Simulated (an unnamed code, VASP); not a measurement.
**TaN in VASP and in the unnamed code**

The input INCAR:

```
  ALGO = Normal
  EDIFF = 1E-6
  EDIFFG = -0.01
  ENCUT = 600
  GGA = RE
  IBRION = 2
  ISIF = 3
  ISMEAR = 0
  LASPH = T
  LCHARG = F
  LREAL = F
  LWAVE = F
  NELM = 60
  NSW = 60
  PREC = Accurate
  SIGMA = 0.05
```

File KPOINTS:

```
k-points
0
Gamma
  8 8 7
```

File POSCAR:

```
TaN
1.0
    2.9814390000     -0.0010170000      0.0209360000
   -1.4916000000      2.5243930000     -0.0059690000
    0.0205440000      0.0050980000      2.8642220000
Ta N
1 1
Direct
    0.0000000000      0.0000000000      0.5000000000
    0.6666666667      0.3333333333      0.0000000000
```

The input input.yaml:

```yaml
crystal:
  lattice:
    - [2.981439, -0.001017, 0.020936]
    - [-1.4916, 2.524393, -0.005969]
    - [0.020544, 0.005098, 2.864222]
  atoms:
    - { symbol: Ta, position: [0.0, 0.0, 0.5] }
    - { symbol: "N", position: [0.6666666667, 0.3333333333, 0.0] }
hamiltonian:
  xc: revpbe
  pseudopotentials: { kind: paw }
kpoints:
  mp_grid: { grid: [8, 8, 7] }
scf:
  occupations: { method: gaussian, width: 0.05 }
output:
  forces: true
  stress: true
relax:
  f_tol: 0.01
  max_steps: 40
  cell: { stress_tol: 0.05 }
```

Change from the starting cell: cell strained at random at fixed volume.

Alike in both runs: task relaxation of cell and atoms; functional revPBE; k mesh 8 × 8 × 7; occupations gaussian, width 0.05 eV; no spin polarisation.

|  | VASP | unnamed code |
| --- | --- | --- |
| version | VASP 6.6.1 | unnamed code |
| potentials or method | VASP PAW PBE potentials, release 64 (Ta_pv, N) | unnamed-code PAW |
| plane-wave cutoff (eV) | 600 | 420 |
| valence electrons in the cell | 16 | 18 |

```tsv
	VASP	unnamed code	unnamed code less VASP
relaxed volume (Å³/atom)	11.05	11.03	-0.017
relaxed length of the cell vector where the two differ most in proportion (Å)	2.908	2.906	-0.0018
```

VASP's potentials were made for PBE, not for revPBE. VASP's potentials hold 16 valence electrons a cell and the unnamed code's 18, so a difference there can come from the potentials and not from the codes.

Spin-orbit coupling is off throughout. Noted on the unnamed code's run: the plane-wave basis is chosen anew once the cell has moved, so the energies of steps on either side of that aren't comparable.

How long it took:

|  | VASP | unnamed code |
| --- | --- | --- |
| wall time | not given | 44 s |
| run on | 1 core | 1 thread |
| processor | Intel Xeon Platinum 8375C (Ice Lake) | Arm Neoverse V2 |
| launch command | `mpirun -np 1 vasp_std > vasp.out` | `dft run input.yaml --threads 1 --pin off --max-ram 2560MiB --backend cpu --events-out ev --progress --plain --runs-dir out` |

Each time is that of a single run on a shared host, so it is rough. The unnamed code's time covers its whole relaxation, of 8 steps. The unnamed code was a development build. These times show the scale of the cost.
